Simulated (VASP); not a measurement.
Runs of VASP 6.6.1 on CoSn. The structure is that of space group P6/mmm (No. 191), or close to it. The cells are those of the table. 

```tsv
task	cell	cutoff (eV)	gap on the mesh (eV)	pressure (GPa)
single point	a = 5.191, b = 5.191, c = 4.146 Å, angles 90.0, 90.0, 120.0°, 6 atoms	520	none	8.8
single point	a = 4.979, b = 4.979, c = 3.976 Å, angles 90.0, 90.0, 120.0°, 6 atoms	520	none	36.9
relaxation of cell and atoms	relaxed to -2 GPa from a = 5.330, b = 5.330, c = 4.257 Å, angles 90.0, 90.0, 120.0°, 6 atoms	600	none	-2.0
single point	a = 5.403, b = 5.403, c = 4.180 Å, angles 90.0, 90.0, 120.0°, 6 atoms	520	none	-3.3
single point	a = 5.614, b = 5.614, c = 4.078 Å, angles 90.0, 90.0, 120.0°, 6 atoms	520	none	(a)
single point	a = 5.243, b = 5.243, c = 4.188 Å, angles 90.0, 90.0, 120.0°, 6 atoms	600	none	(b)
single point	a = 5.614, b = 5.614, c = 4.109 Å, angles 90.0, 90.0, 120.0°, 6 atoms	520	none	-8.2
single point	a = 5.297, b = 5.297, c = 4.230 Å, angles 90.0, 90.0, 120.0°, 6 atoms	520	none	-0.1
```

Alike in all rows: level PBE; potentials or basis VASP PAW PBE potentials, release 64 (Co, Sn_d); no spin polarisation; k mesh 12 × 12 × 8; smearing gaussian 0.1 eV.

Task: Fill in the values left out.

Result: (a) -7.4; (b) 4.1.

Caveats: spin-orbit coupling is left out, which moves the levels of the heavy elements; the run has no spin polarisation; the cell stands under pressure (at least some runs); the cell is relaxed towards a set pressure, so the run minimises the enthalpy, not the energy (at least some runs); the stress differs along the axes, from -5 to 0 GPa (at least some runs); the stress differs along the axes, from -12 to 2 GPa (at least some runs); the stress differs along the axes, from -12 to -0 GPa (at least some runs).

A k mesh can miss the band edges, and the runs leave out spin-orbit coupling on Sn.

A gap of «none» marks levels without a gap at the run's occupations.

Wall time of the runs with 6 atoms in the input: PBE single point (7 runs), 3.5 to 5.3 min each; PBE cell relaxation, 15 min. They ran on one MPI rank of Intel Xeon 6975P-C (Granite Rapids). Launch command: `mpirun -np 1 vasp_std > vasp.out`. This isn't a like-for-like benchmark. The hosts were shared with other jobs.
